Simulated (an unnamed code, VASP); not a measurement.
One calculation of Sr8Ti8O23, two programs

```xyz
39
Lattice="7.8731 0.0000 0.0000 0.0000 7.8731 0.0000 0.0000 0.0000 7.8731" Properties=species:S:1:pos:R:3 pbc="T T T"
Sr    0.1150   -0.0376    0.0701
Sr    0.1589   -0.0713    4.0066
Sr    0.0496    3.8511    0.0794
Sr    0.0560    3.7986    4.0047
Sr    3.9678   -0.1034    0.1099
Sr    4.0024   -0.1345    3.9729
Sr    4.0490    3.9062    0.0779
Sr    4.0486    3.8505    3.9498
Ti    2.0891    1.9222    2.0648
Ti    2.1138    1.8756    6.0030
Ti    2.0370    5.7709    2.0672
Ti    2.0696    5.7448    6.0053
Ti    6.0066    1.8198    2.0746
Ti    5.9992    1.8254    6.0224
Ti    6.0655    5.7958    2.0830
Ti    6.0360    5.8082    6.0158
O     2.0282    0.0706    2.1300
O     1.7724    1.9633   -0.0443
O    -0.0344    2.0842    2.0024
O     2.1012    0.0674    5.7134
O     2.0157    2.2447    3.8902
O    -0.0769    1.8058    5.6961
O     2.0491    6.0571   -0.0398
O     0.0019    5.9111    1.6794
O     1.6324    3.9919    5.9772
O     1.6971    5.7865    3.8658
O    -0.0597    6.2260    5.9945
O     5.8563    0.0360    1.7226
O     5.9744    2.1950   -0.0613
O     3.9092    2.1192    1.7616
O     5.5657    0.0567    5.9941
O     5.6975    1.8803    3.8678
O     3.8776    2.2789    5.9561
O     5.8731    4.0032    2.0461
O     5.6844    5.8460   -0.0656
O     3.8740    5.8729    2.0256
O     6.0287    4.0098    5.6803
O     6.0159    6.1726    3.8647
O     3.8568    5.7621    5.6494
```

Alike in both runs: task single point; functional PBE0; k mesh 1 × 1 × 1; occupations fermi-dirac, width 0.01 eV; no spin polarisation.

```csv
,VASP,unnamed code
version,VASP 6.6.1,unnamed code
potentials or method,"VASP PAW PBE potentials, release 64 (Sr_sv, Ti_sv, O), cutoff 520 eV",plane-wave PAW DFT
valence electrons in the cell,314,314
```

The unnamed code gave:

```
gap on the k mesh at the Fermi level (eV) : 2.46
rms of the force components (eV/Å)        : 0.137
```

Estimate VASP's values.

gap on the k mesh at the Fermi level (eV): 2.57; rms of the force components (eV/Å): 0.110.

How long it took:

|  | VASP | unnamed code |
| --- | --- | --- |
| wall time | not given | 19 s |
| run on | 1 core | 8 threads |
| processor | Intel Xeon 8259CL | AMD EPYC 7R13 (Zen 3) |
| launch command | `mpirun -np 1 vasp_gam > vasp.out` | `dft run input.yaml --threads 8 --pin off --max-ram 18841MiB --backend cpu --events-out ev --progress --plain --runs-dir out` |

Each time is that of a single run on a host shared with other jobs, which can slow it. A time includes anything else that the run computed. The unnamed code was a development build. These times show the scale of the cost.
